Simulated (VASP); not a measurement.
# BAs in VASP: single point with PBE

Aim: the single point of BAs with PBE.

All numbers are computed with VASP 6.6.1; they aren't measurements. Logs are shortened: lines on timing, memory, paths and dates and some standing lists are left out, and cuts for length are marked.

**1. The cell of the first run**

The cell holds a slab with vacuum, 8 atoms: a = 6.868 Å, b = 6.868 Å, c = 21.380 Å, α = 90.00°, β = 90.00°, γ = 120.00°.

**2. Single point, PBE**

File INCAR:

```
PREC = Accurate
ENCUT = 420
EDIFF = 1E-6
ISMEAR = 0
SIGMA = 0.04
LREAL = F
LASPH = T
NELM = 120
ALGO = Normal
ISIF = 2
LWAVE = F
LCHARG = T
LDIPOL = T
IDIPOL = 3
DIPOL = 0.5 0.5 0.673
GGA = PE
LELF = T
LVHAR = T
LVACPOTAV = T
NBANDS = 26
GGA_COMPAT = F
NELMDL = -8
```

File KPOINTS:

```
Automatic mesh
0
Gamma
  6 6 1
```

File POSCAR:

```
BAs
1.0
    0.0000000000      6.8678851051      0.0000000000
   -5.9477629713     -3.4339425525      0.0000000000
    0.0000000000      0.0000000000     21.3800000000
B As
4 4
Direct
    0.1666666667      0.3333333333      0.6732869463
    0.1667477800      0.8333853595      0.6732870886
    0.6667112364      0.3333411652      0.6733556945
    0.6667192509      0.8333047625      0.6732870614
    0.3333967019      0.1666719346      0.6730669780
    0.3333780915      0.6666745601      0.6729373411
    0.8333803936      0.1666958321      0.6730657980
    0.8333567383      0.6666556436      0.6730675617
```

Potentials or basis: VASP PAW PBE potentials, release 64 (B, As).

On the command line:

```bash
> cat potpaw_PBE.64/B/POTCAR potpaw_PBE.64/As/POTCAR > POTCAR
> mpirun -np 1 vasp_std > vasp.out
```

OUTCAR:

```text
PREC = Accurate
   ENCUT = 420
   EDIFF = 1E-6
   ISMEAR = 0
   LREAL = F
   LASPH = T
   NELM = 120
   ISIF = 2
   GGA = PE
   NELMDL = -8

 ion  position               nearest neighbor table
   1  0.167  0.333  0.673-   7 1.98   6 1.98   5 1.98
   2  0.167  0.833  0.673-   5 1.98   6 1.98   8 1.98
   3  0.667  0.333  0.673-   8 1.98   7 1.98   5 1.98
   4  0.667  0.833  0.673-   8 1.98   6 1.98   7 1.98
   5  0.333  0.167  0.673-   2 1.98   3 1.98   1 1.98
   6  0.333  0.667  0.673-   2 1.98   4 1.98   1 1.98
   7  0.833  0.167  0.673-   1 1.98   3 1.98   4 1.98
   8  0.833  0.667  0.673-   4 1.98   3 1.98   2 1.98

  LATTYP: Found a hexagonal cell.
 ALAT       =     6.8678851051
 C/A-ratio  =     3.1130398475

  Lattice vectors:

 A1 = (   0.0000000000,   6.8678851051,   0.0000000000)
 A2 = (  -5.9477629713,  -3.4339425525,   0.0000000000)
 A3 = (   0.0000000000,   0.0000000000,  21.3800000000)

Analysis of symmetry for initial positions (statically):
=====================================================================
 Subroutine PRICEL returns:
 Original cell was already a primitive cell.

 Routine SETGRP: Setting up the symmetry group for a
 hexagonal supercell.

 Subroutine GETGRP returns: Found  3 space group operations
 (whereof  1 operations were pure point group operations)
 out of a pool of 24 trial point group operations.

The static configuration has the point symmetry C_1 .
 The point group associated with its full space group is C_3 .

Analysis of symmetry for dynamics (positions and initial velocities):
=====================================================================
 Subroutine PRICEL returns:
 Original cell was already a primitive cell.

 Routine SETGRP: Setting up the symmetry group for a
 hexagonal supercell.

 Subroutine GETGRP returns: Found  3 space group operations
 (whereof  1 operations were pure point group operations)
 out of a pool of 24 trial point group operations.

The dynamic configuration has the point symmetry C_1 .
 The point group associated with its full space group is C_3 .

 Subroutine INISYM returns: Found  3 space group operations
 (whereof  1 operations are pure point group operations),
 and found     1 'primitive' translations

----------------------------------------------------------------------------------------

                                     Primitive cell

  volume of cell :     873.3421

[... 93 lines left out ...]
   PSTRESS=    0.0 pullay stress
   NELECT =      32.0000    total number of electrons
   NUPDOWN=      -1.0000    fix difference up-down
   EMIN   =  10.00;   EMAX   =-10.00  energy-range for DOS
   EFERMI =   0.00;   METHOD = LEGACY
   ISMEAR =     0;   SIGMA  =   0.04  broadening in eV -4-tet -1-fermi 0-gaus
   EFERMI_NEDOS =   21; number of points for ismear=-14 and -15
   IALGO  =     38    algorithm
   IMIX   =      4    mixing-type and parameters
     AMIX     =   0.40;   BMIX     =  1.00
     AMIX_MAG =   1.60;   BMIX_MAG =  1.00
  volume/ion in A,a.u.               =     109.17       736.70
  Fermi-wavevector in a.u.,A,eV,Ry     =   0.543747  1.027532  4.022706  0.295661
  Thomas-Fermi vector in A             =   1.572361
   LORBIT       =      0    0 simple, 1 ext, 2 COOP (PROOUT), +10 PAW based schemes
   GGA     = PE    functional components
   LHFCALC =     F    Hartree Fock is set to
   AEXX    =    0.0000 exact exchange contribution
   IVDW    =     0    specifies the selected vdW correction
   LEPSILON=     F    determine dielectric tensor
   LRPA    =     F    only Hartree local field effects (RPA)
 non-spin polarized calculation
 Gauss-broadening in eV      SIGMA  =   0.04
  energy-cutoff  :      420.00
  volume of cell :      873.34
 maximum number of plane-waves:     17159
 NGX is ok and might be reduce to    48
   NGX = 23   NGY = 23   NGZ = 71

 dipolmoment           0.000000      0.000000     -0.000003 electrons x Angstroem

 number of electron      31.9999992 magnetization

 dipolmoment           0.000000      0.000000      0.000930 electrons x Angstroem

 Free energy of the ion-electron system (eV)
  ---------------------------------------------------
  ext. energy  EPLUGINS =         0.00000000
  ---------------------------------------------------
  free energy    TOTEN  =       -42.51036034 eV

  energy without entropy =      -42.51036034  energy(sigma->0) =      -42.51036034

 E-fermi :  -3.4005     XC(G=0):  -2.0102

 val. band max:       -3.6181502518   @ k =   0.3333   0.3333   0.0000
 cond. band min:      -2.8404526328   @ k =   0.3333   0.3333   0.0000
 fundamental gap:      0.7776976191
 Fermi energy:        -3.4004693602

 k-point     1 :       0.0000    0.0000    0.0000
  band No.  band energies     occupation
      1     -17.2063      2.00000
      2     -14.9302      2.00000
      3     -14.9302      2.00000
      4     -14.9300      2.00000
      5     -11.6733      2.00000
      6     -11.6729      2.00000
[... 221 lines left out ...]
     25       1.4622      0.00000
     26       1.4622      0.00000

------------------------ aborting loop because EDIFF is reached ----------------------------------------

  FORCE on cell =-STRESS in cart. coord.  units (eV):
  Direction    XX          YY          ZZ          XY          YZ          ZX
  --------------------------------------------------------------------------------------
  -------------------------------------------------------------------------------------
  Total       -4.8678424     -4.8678424     -0.0236324      0.0000000     -0.0000000      0.0000000
  in kB       -8.9302315     -8.9302315     -0.0433545      0.0000001     -0.0000000      0.0000000
  external PRESSURE =      -5.9679392 kB  Pullay stress =       0.0000000 kB

 VOLUME and BASIS-vectors are now :
 -----------------------------------------------------------------------------
  energy-cutoff  :      420.00
  volume of cell :      873.34
      direct lattice vectors                 reciprocal lattice vectors
     0.000000000  6.867885105  0.000000000    -0.084065220  0.145605231  0.000000000
    -5.947762971 -3.433942553  0.000000000    -0.168130439  0.000000000  0.000000000
     0.000000000  0.000000000 21.380000000     0.000000000  0.000000000  0.046772685

 POSITION                                       TOTAL-FORCE (eV/Angst)
 -----------------------------------------------------------------------------------
     -1.98259      0.00000     14.39487        -0.000982      0.006473     -0.005910
     -4.95678     -1.71659     14.39488         0.006096     -0.002386     -0.005910
     -1.98263      3.43422     14.39634         0.000000     -0.000000     -0.011023
     -4.95630      1.71743     14.39488        -0.005115     -0.004086     -0.005910
     -0.99133      1.71739     14.39017        -0.003787     -0.005666      0.006411
     -3.96522      0.00028     14.38740         0.000000     -0.000000      0.009519
     -0.99147      5.15114     14.39015         0.006801     -0.000447      0.006411
     -3.96511      3.43414     14.39018        -0.003013      0.006113      0.006411
 -----------------------------------------------------------------------------------
    total drift:                               -0.000609     -0.000723     -0.000918

  FREE ENERGIE OF THE ION-ELECTRON SYSTEM (eV)
  ---------------------------------------------------
  free  energy   TOTEN  =       -42.5103603371 eV

  energy  without entropy=      -42.5103603371  energy(sigma->0) =      -42.51036034

 vacuum level on the upper side and lower side of the slab         1.352         1.347
```

It took 6.4 min on 1 thread of Oxide Virtual Turin-like, shared host; peak memory 0.66 GiB.

What came out:

| Quantity | Value |
| --- | --- |
| Free energy | -42.5104 eV |
| Largest force | 0.011 eV/Å |
| Band gap on the k mesh | 0.78 eV |

Forces on the atoms (eV/Å):
```
B   -0.001  0.006 -0.006
B    0.006 -0.002 -0.006
B    0.000  0.000 -0.011
B   -0.005 -0.004 -0.006
As  -0.004 -0.006  0.006
As   0.000  0.000  0.010
As   0.007  0.000  0.006
As  -0.003  0.006  0.006
```

Caveat: semilocal functionals underestimate gaps, and a narrow one can read as zero.
